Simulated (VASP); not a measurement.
NdZrS2:

```
CELL_PARAMETERS angstrom
4.11349 0.00000 0.00000
0.00000 4.11349 0.00000
0.00000 0.00000 5.83742
ATOMIC_POSITIONS crystal
Nd 0.50000 0.50000 0.50000
Zr 0.00000 0.00000 0.00000
S 0.00000 0.50000 0.23759
S 0.50000 0.00000 0.76241
```

The cell was generated, and may not be a known phase.

```yaml
Program: VASP 6.6.1
Task: relaxation of cell and atoms
Functional: PBE
Potentials_or_basis: VASP PAW PBE potentials, release 64 (Nd_3, Zr_sv, S), 4f in core
Cutoff: 500 eV
k_mesh: 5 × 5 × 4
Occupations: gaussian, width 0.2 eV
Spin: no spin polarisation
```

At the start: pressure 10.1 GPa; volume 24.69 Å³/atom.

Problem. Where does the relaxation end?

Solution. Over 8 steps the energy falls by 124.8 meV/atom and the volume is 27.69 Å³/atom (+12.1 %); space group P-4m2 (No. 115, to 0.1 Å) before and after.

Step by step:
| step | energy change (eV) | largest force (eV/Å) | pressure (GPa) | volume (Å³) |
| --- | --- | --- | --- | --- |
| 1 | 0.0000 | 1.4431 | 10.13 | 98.77 |
| 2 | -0.2168 | 0.4849 | -5.94 | 122.82 |
| 3 | -0.4264 | 0.7709 | -0.85 | 111.91 |
| 4 | -0.4264 | 0.7808 | -0.68 | 111.63 |
| 5 | -0.4744 | 0.4554 | -0.21 | 110.82 |
| 6 | -0.4970 | 0.0407 | 0.57 | 109.75 |
| 7 | -0.4984 | 0.0015 | -0.44 | 111.40 |
| 8 | -0.4992 | 0.0135 | -0.07 | 110.77 |

Final structure:
```
Nd Zr S
1.0
     4.26609    0.00000    0.00000
     0.00000    4.26609    0.00000
     0.00000    0.00000    6.08651
Nd Zr S
1 1 2
Cartesian
  2.1330 2.1330 3.0433
  0.0000 0.0000 6.0865
  0.0000 2.1330 1.3128
  2.1330 0.0000 4.7737
```

Caveat: the run has no spin polarisation.

Timing: the PBE cell relaxation behind this (4 atoms in its input) took 2.4 min of wall time on one MPI rank of Intel Xeon Platinum 8559C (Emerald Rapids). Launch command: `mpirun -np 1 vasp_std > vasp.out`. The host was shared with other jobs, which can slow a run.
